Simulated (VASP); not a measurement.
A run of VASP 6.6.1 is set up as follows.

File INCAR:

```
  ALGO = Normal
  DIPOL = 0.5 0.5 0.491
  EDIFF = 1E-6
  ENCUT = 520
  GGA = PS
  GGA_COMPAT = F
  IDIPOL = 3
  ISIF = 2
  ISMEAR = 0
  ISPIN = 2
  LASPH = T
  LCHARG = F
  LDIPOL = T
  LMAXMIX = 4
  LORBIT = 11
  LREAL = F
  LWAVE = F
  MAGMOM = 1.94 1.89 1.94 2
  NBANDS = 40
  NELM = 200
  NELMDL = -8
  PREC = Accurate
  SIGMA = 0.1
```

Contents of KPOINTS:

```
k-points
0
Gamma
  12 12 1
```

Contents of POSCAR:

```
Co3C
1.0
    2.4564223054      0.0000000000      0.0000000000
   -1.2282111527      2.1273241189      0.0000000000
    0.0000000000      0.0000000000     22.9694136133
Co C
3 1
Direct
    0.3333333333      0.6666666667      0.3700573355
    0.6666666667      0.3333333333      0.4532728312
    0.3333333333      0.6666666667      0.5470131610
    0.0000000000      0.0000000000      0.5935272389
```

Potentials or basis: VASP PAW PBE potentials, release 64 (Co_sv, C).

The run is started by

```sh
$ cat potpaw_PBE.64/Co_sv/POTCAR potpaw_PBE.64/C/POTCAR > POTCAR
$ mpirun -np 1 vasp_std > vasp.out
```

**Question.** Estimate the largest force.

**Answer.** 0.045 eV/Å.

**Question.** Estimate the site moments.

**Answer.** Co +1.71, +0.31 (each value once); C +0.07 μB.

**Question.** What does it give for the net moment?

**Answer.** 3.77 μB per cell.

Forces in eV/Å, atoms in the order of the input:
```
Co   0.000  0.000  0.002
Co   0.000  0.000  0.016
Co   0.000  0.000 -0.045
C    0.000  0.000  0.027
```

Caveat: the PAW data sets were made with another functional, which shifts forces and pressure a little.

Run time: the PBEsol single point behind this (4 atoms in its input) needed 10 min of wall time on one MPI rank of Intel Xeon Platinum 8488C (Sapphire Rapids). The host was shared with other jobs.
